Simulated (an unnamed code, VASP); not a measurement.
**LiOs2 in VASP and in the unnamed code**

Contents of INCAR:

```
SYSTEM = LiOs2
ALGO = Normal
EDIFF = 1E-6
ENCUT = 520
GGA = PE
ISIF = 2
ISMEAR = 0
LASPH = .TRUE.
LCHARG = .FALSE.
LREAL = .FALSE.
LWAVE = .FALSE.
NBANDS = 28
NELM = 80
PREC = Accurate
SIGMA = 0.1
```

Contents of KPOINTS:

```
k-points
0
G
  6 4 2
  0 0 0
```

POSCAR

```
LiOs2
1.0
    2.6442109857      0.0000000000      0.0000000000
   -0.0004833777      4.0666030166      0.0000000000
   -0.0086978463     -0.1480957560      9.3535040804
Li Os
2 4
Direct
    0.4976173615      0.4822119329      0.0013865101
    0.5259424489      0.5029683067      0.4997877859
    0.9982429266      0.4948983869      0.2585187928
    0.9982762781      0.5121527352      0.7413881824
    0.4894314840      0.9983852528      0.3523612578
    0.4904895008      0.0093833854      0.6465574710
```

Input for the unnamed code:

```yaml
crystal:
  lattice:
    - [2.6442109857, 0.0, 0.0]
    - [-0.0004833777, 4.0666030166, 0.0]
    - [-0.0086978463, -0.148095756, 9.3535040804]
  atoms:
    - { symbol: Li, position: [0.4976173615, 0.4822119329, 0.0013865101] }
    - { symbol: Li, position: [0.5259424489, 0.5029683067, 0.4997877859] }
    - { symbol: Os, position: [0.9982429266, 0.4948983869, 0.2585187928] }
    - { symbol: Os, position: [0.9982762781, 0.5121527352, 0.7413881824] }
    - { symbol: Os, position: [0.489431484, 0.9983852528, 0.3523612578] }
    - { symbol: Os, position: [0.4904895008, 0.0093833854, 0.646557471] }
basis:
  ecutwfc: 420
kpoints:
  mp_grid: { grid: [6, 4, 2] }
hamiltonian:
  xc: pbe
scf:
  occupations: { method: gaussian, width: 0.1 }
  lower_state_search: "off"
output:
  forces: true
  stress: true
  eigenvalues: true
```

Change from the starting cell: the structure that the rattled cell fell into.

Alike in both runs: task single point; functional PBE; k mesh 6 × 4 × 2; occupations gaussian, width 0.1 eV; no spin polarisation.

|  | VASP | unnamed code |
| --- | --- | --- |
| version | VASP 6.6.1 | unnamed code |
| potentials or method | VASP PAW PBE potentials, release 64 (Li_sv, Os) | scalar-relativistic, plane waves, PAW |
| plane-wave cutoff (eV) | 520 | 420 |
| valence electrons in the cell | 38 | 70 |

The unnamed code gave:

```
gap on the k mesh at the Fermi level (eV) : none
rms of the force components (eV/Å)        : 0.108
```

**Question.** Estimate VASP's values.

**Answer.** gap on the k mesh at the Fermi level (eV): none; rms of the force components (eV/Å): 0.100.

Atom by atom the forces differ by 0.010 eV/Å (rms over components). A gap of «none» marks a metal or a gap that the smearing closes. The functional is the same, so the differences come from potentials, cutoffs and numerics. VASP's potentials hold 38 valence electrons a cell and the unnamed code's 70, so a difference there can come from the potentials and not from the codes.

The k mesh is coarse, so the values compare programs but aren't converged. Neither program's run includes spin-orbit coupling. Noted on VASP's run: the cutoff is under 1.25 times that of the potentials, so the pressure is a little rough.

How long it took:

|  | VASP | unnamed code |
| --- | --- | --- |
| wall time | not given | 6.5 s |
| run on | 1 core | 1 thread |
| processor | virtual AMD Turin | AMD EPYC 7B13 (Zen 3) |
| launch command | `mpirun -np 1 vasp_std > vasp.out` | `dft run input.yaml --threads 1 --pin off --max-ram 2560MiB --backend cpu --events-out ev --progress --plain --runs-dir out` |

Each time is that of a single run on a shared host, so it is rough. A time includes anything else that the run computed. The unnamed code was a development build.
